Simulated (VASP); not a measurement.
## Ta4N: relaxation of the atoms with PBE

System: Ta4N, a slab with vacuum.

```
Ta N
1.0
     3.31897    0.00000    0.00000
     0.00000    3.31897    0.00000
     0.00000    0.00000   20.29966
Ta N
4 1
Direct
  0.50000 0.50000 0.19705
  0.00000 0.00000 0.27880
  0.50000 0.50000 0.35991
  0.00000 0.00000 0.43349
  0.25000 0.37500 0.50245
```

```json
{"Program": "VASP 6.6.1", "Task": "relaxation of the atoms", "Functional": "PBE", "Potentials or basis": "VASP PAW PBE potentials, release 64 (Ta_pv, N)", "Cutoff": "520 eV", "k mesh": "8 × 8 × 1", "Occupations": "gaussian, width 0.1 eV", "Spin": "no spin polarisation", "Dipole correction": "yes", "Atoms held fixed (from 0)": "[0, 1, 2, 3]", "Further INCAR settings": "ALGO = Fast; EDIFF = 1e-07; IBRION = 2; EDIFFG = -0.025; NSW = 36", "Atoms held along some axes (from 0)": "atom 4 along a and b"}
```

```json
{
  "Energy gained by relaxing": "232.4 meV/atom",
  "Ionic steps": "5",
  "Band gap on the k mesh": "zero (an odd number of electrons rules out a gap without spin polarisation)"
}
```

The path:
```
step  energy change (eV)  largest force on free atoms (eV/Å)  pressure (GPa)
   1              0.0000                              4.3468           -3.64
   2             -0.7778                              2.9037           -2.34
   3             -1.1615                              0.0955            0.01
   4             -1.1618                              0.0289            0.12
   5             -1.1618                              0.0050            0.10
```

Final structure:
```cif
data_structure
_symmetry_space_group_name_H-M 'P 1'
_symmetry_Int_Tables_number 1
_cell_length_a 3.3190
_cell_length_b 3.3190
_cell_length_c 20.2997
_cell_angle_alpha 90.000
_cell_angle_beta 90.000
_cell_angle_gamma 90.000
_cell_volume 223.61
loop_
_atom_site_label
_atom_site_type_symbol
_atom_site_fract_x
_atom_site_fract_y
_atom_site_fract_z
_atom_site_occupancy
Ta1 Ta 0.50000 0.50000 0.19705 1
Ta2 Ta 0.00000 0.00000 0.27880 1
Ta3 Ta 0.50000 0.50000 0.35991 1
Ta4 Ta 0.00000 0.00000 0.43349 1
N1 N 0.25000 0.37500 0.47989 1
```

Levels at points of the mesh, in eV from the Fermi level:
```tsv
k point	band 21	band 22	band 23	band 24	band 25	band 26	band 27	band 28	band 29
(0.00, 0.00, 0.00)	-1.22	-0.18	0.11	0.35	0.41	0.58	0.83	1.25	1.50
(0.50, 0.00, 0.00)	-1.37	-0.98	-0.89	-0.26	0.18	0.56	1.02	1.42	1.95
(0.00, 0.50, 0.00)	-1.24	-1.15	-0.96	-0.71	0.06	0.25	0.67	1.02	2.01
(0.50, 0.50, 0.00)	-1.84	-1.60	-1.36	-0.39	-0.07	1.42	2.04	2.07	2.40
```

Wall time 19 min on 4 MPI ranks on Oxide Virtual Turin-like Processor (shared host), peak memory 0.47 GiB a rank.

Caveat: spin-orbit coupling is left out, which moves the levels of the heavy elements.
